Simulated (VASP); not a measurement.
# Te (I4_1/amd) in VASP: relaxation of shape and atoms at fixed volume with PBE

Aim: the relaxation of shape and atoms at fixed volume of Te with PBE.

Everything below comes from runs of VASP 6.6.1. Logs are shortened: lines on timing, memory, paths and dates and some standing lists are left out, and cuts for length are marked.

## (1) The cell of the first run

Symmetry: I4_1/amd, No. 141, tetragonal system. Conventional cell: a = 5.528 Å, b = 5.528 Å, c = 2.738 Å, α = 90.00°, β = 90.00°, γ = 90.00°. Within 3.6 Å of Te (site symmetry -4m2) lie 10 Te at 2.74 to 3.44 Å.

## (2) Relaxation of shape and atoms at fixed volume, PBE

Input file INCAR:

```
SYSTEM = Te
  ALGO = Normal
  EDIFF = 1E-6
  EDIFFG = -0.005
  ENCUT = 600
  GGA = PE
  IBRION = 2
  ISIF = 4
  ISMEAR = -1
  LASPH = .TRUE.
  LCHARG = .FALSE.
  LREAL = .FALSE.
  LWAVE = .FALSE.
  NELM = 60
  NSW = 50
  PREC = Accurate
  SIGMA = 0.08
```

Input file KPOINTS:

```
k-points
0
G
  15 15 15
  0 0 0
```

Input file POSCAR:

```
Te
1.0
   -2.7638936354      2.7638936354      1.3690700413
    2.7638936354     -2.7638936354      1.3690700413
    2.7638936354      2.7638936354     -1.3690700413
Te
2
Direct
   -0.3750000000     -0.1250000000     -0.2500000000
    0.3750000000      0.1250000000      0.2500000000
```

Potentials or basis: VASP PAW PBE potentials, release 64 (Te).

Run with:

```sh
$ cat potpaw_PBE.64/Te/POTCAR > POTCAR
$ mpirun -np 1 vasp_std > vasp.out
```

OUTCAR:

```text
SYSTEM = Te
   EDIFF = 1E-6
   EDIFFG = -0.005
   ENCUT = 600
   GGA = PE
   IBRION = 2
   ISIF = 4
   ISMEAR = -1
   LASPH = .TRUE.
   LREAL = .FALSE.
   NELM = 60
   NSW = 50
   PREC = Accurate

 ion  position               nearest neighbor table
   1  0.625  0.875  0.750-   2 2.85   2 2.85   2 2.85   2 2.85   2 3.44   2 3.44   2 3.44   2 3.44

   2  0.375  0.125  0.250-   1 2.85   1 2.85   1 2.85   1 2.85   1 3.44   1 3.44   1 3.44   1 3.44

  LATTYP: Found a body centered tetragonal cell.
 ALAT       =     5.5277872708
 C/A-ratio  =     0.4953410738

  Lattice vectors:

 A1 = (  -2.7638936354,   2.7638936354,   1.3690700413)
 A2 = (   2.7638936354,  -2.7638936354,   1.3690700413)
 A3 = (   2.7638936354,   2.7638936354,  -1.3690700413)

Analysis of symmetry for initial positions (statically):
=====================================================================
 Subroutine PRICEL returns:
 Original cell was already a primitive cell.

 Routine SETGRP: Setting up the symmetry group for a
 body centered tetragonal supercell.

 Subroutine GETGRP returns: Found 16 space group operations
 (whereof  4 operations were pure point group operations)
 out of a pool of 16 trial point group operations.

The static configuration has the point symmetry C_2h.
 The point group associated with its full space group is D_4h.

Analysis of symmetry for dynamics (positions and initial velocities):
=====================================================================
 Subroutine PRICEL returns:
 Original cell was already a primitive cell.

 Routine SETGRP: Setting up the symmetry group for a
 body centered tetragonal supercell.

 Subroutine GETGRP returns: Found 16 space group operations
 (whereof  4 operations were pure point group operations)
 out of a pool of 16 trial point group operations.

The dynamic configuration has the point symmetry C_2h.
 The point group associated with its full space group is D_4h.

 Subroutine INISYM returns: Found 16 space group operations
 (whereof  4 operations are pure point group operations),
 and found     1 'primitive' translations

----------------------------------------------------------------------------------------

                                     Primitive cell

  volume of cell :      41.8339

  direct lattice vectors                    reciprocal lattice vectors
[... 117 lines left out ...]
   LRPA    =     F    only Hartree local field effects (RPA)
 conjugate gradient relaxation of ions
 non-spin polarized calculation
  energy-cutoff  :      600.00
  volume of cell :       41.83
 maximum number of plane-waves:      1421
 NGX is ok and might be reduce to    36

--------------------------------------- Ionic step        1  -------------------------------------------

 number of electron      12.0000000 magnetization

 Free energy of the ion-electron system (eV)
  ---------------------------------------------------
  ext. energy  EPLUGINS =         0.00000000
  ---------------------------------------------------
  free energy    TOTEN  =        -3.32014105 eV

  energy without entropy =       -3.29413303  energy(sigma->0) =       -3.30713704

------------------------ aborting loop because EDIFF is reached ----------------------------------------

  FORCE on cell =-STRESS in cart. coord.  units (eV):
  Direction    XX          YY          ZZ          XY          YZ          ZX
  --------------------------------------------------------------------------------------
  -------------------------------------------------------------------------------------
  Total       12.1986945     12.1986945     16.8119308      0.0000000      0.0000000     -0.0000000
  in kB      467.1922475    467.1922475    643.8724826      0.0000000      0.0000000     -0.0000000
  external PRESSURE =     526.0856592 kB  Pullay stress =       0.0000000 kB
[... 89 lines left out ...]
  FREE ENERGIE OF THE ION-ELECTRON SYSTEM (eV)
  ---------------------------------------------------
  free  energy   TOTEN  =        -3.3978998763 eV

  energy  without entropy=       -3.3710795106  energy(sigma->0) =       -3.38448969

[... ionic steps 4 to 16 ...]

--------------------------------------- Ionic step       17  -------------------------------------------

 number of electron      11.9999999 magnetization

------------------------ aborting loop because EDIFF is reached ----------------------------------------
[... 67 lines left out ...]
--------------------------------------- Ionic step       19  -------------------------------------------

 number of electron      11.9999999 magnetization

 Free energy of the ion-electron system (eV)
  ---------------------------------------------------
  ext. energy  EPLUGINS =         0.00000000
  ---------------------------------------------------
  free energy    TOTEN  =        -3.39827069 eV

  energy without entropy =       -3.37204009  energy(sigma->0) =       -3.38515539

 E-fermi :  13.3618     XC(G=0): -11.4157

 val. band max:       13.3546528307   @ k =   0.2667   0.1333   0.0667
 cond. band min:      13.3657529444   @ k =  -0.0667   0.0667   0.0000
 fundamental gap:      0.0111001138
 Fermi energy:        13.3617652352

 k-point     1 :       0.0000    0.0000    0.0000
  band No.  band energies     occupation
      1      -4.3536      2.00000
      2       3.2540      2.00000
      3       6.4714      2.00000
      4       6.4714      2.00000
      5      13.1786      1.81607
      6      15.5303      0.00000
      7      15.5303      0.00000
      8      17.1519      0.00000
      9      17.4116      0.00000
     10      19.9432      0.00000
[... 287 lines left out ...]
 k-point    24 :       0.2000    0.1333   -0.0000
  band No.  band energies     occupation
      1      -1.9885      2.00000
      2       3.7694      2.00000
      3       7.6943      2.00000
      4       8.5589      2.00000
      5       8.8382      2.00000
      6       9.6104      2.00000
      7      13.7057      0.02681
      8      13.8354      0.00535
      9      16.2098      0.00000
     10      17.4473      0.00000

 [... further k-points ...]

------------------------ aborting loop because EDIFF is reached ----------------------------------------

  FORCE on cell =-STRESS in cart. coord.  units (eV):
  Direction    XX          YY          ZZ          XY          YZ          ZX
  --------------------------------------------------------------------------------------
  -------------------------------------------------------------------------------------
  Total       13.3748409     13.3748409     13.3826973      0.0000000      0.0000000     -0.0000000
  in kB      512.2369427    512.2369427    512.5378332      0.0000000      0.0000000     -0.0000000
  external PRESSURE =     512.3372396 kB  Pullay stress =       0.0000000 kB
[... 17 lines left out ...]
  FREE ENERGIE OF THE ION-ELECTRON SYSTEM (eV)
  ---------------------------------------------------
  free  energy   TOTEN  =        -3.3982706877 eV

  energy  without entropy=       -3.3720400907  energy(sigma->0) =       -3.38515539

 reached required accuracy - stopping structural energy minimisation
```

It took 15 min on 1 thread of Oxide Virtual Turin-like, shared host; peak memory 0.28 GiB.

Results:

- Free energy: -3.3983 eV
- Energy gained by relaxing: 39.1 meV/atom
- Ionic steps: 19
- Pressure after relaxing: 51.2 GPa
- Band gap on the k mesh: zero (bands 6 and 7 overlap by 5.60 eV)

Step by step:
```
step  energy change (eV)  largest force (eV/Å)  pressure (GPa)  volume (Å³)
   1              0.0000                0.0000           52.61        41.83
   2             -0.0299                0.0000           51.04        41.83
   3             -0.0778                0.0000           51.19        41.83
   4             -0.0781                0.0000           51.23        41.83
   5             -0.0781                0.0000           51.24        41.83
   6             -0.0781                0.0000           51.24        41.83
   7             -0.0781                0.0000           51.24        41.83
   8             -0.0781                0.0000           51.24        41.83
   9             -0.0781                0.0000           51.24        41.83
  10             -0.0781                0.0000           51.24        41.83
  11             -0.0781                0.0000           51.24        41.83
  12             -0.0781                0.0000           51.24        41.83
  13             -0.0781                0.0000           51.24        41.83
  14             -0.0781                0.0000           51.24        41.83
  15             -0.0781                0.0000           51.24        41.83
  16             -0.0781                0.0000           51.24        41.83
  17             -0.0781                0.0000           51.24        41.83
  18             -0.0781                0.0000           51.24        41.83
  19             -0.0781                0.0000           51.23        41.83
```

Final structure:
```cif
data_structure
_symmetry_space_group_name_H-M 'P 1'
_symmetry_Int_Tables_number 1
_cell_length_a 4.0953
_cell_length_b 4.0953
_cell_length_c 4.0953
_cell_angle_alpha 96.874
_cell_angle_beta 96.874
_cell_angle_gamma 139.521
_cell_volume 41.83
loop_
_atom_site_label
_atom_site_type_symbol
_atom_site_fract_x
_atom_site_fract_y
_atom_site_fract_z
_atom_site_occupancy
Te1 Te 0.62500 0.87500 0.75000 1
Te2 Te 0.37500 0.12500 0.25000 1
```

Caveat: spin-orbit coupling is left out, which moves the levels of the heavy elements.
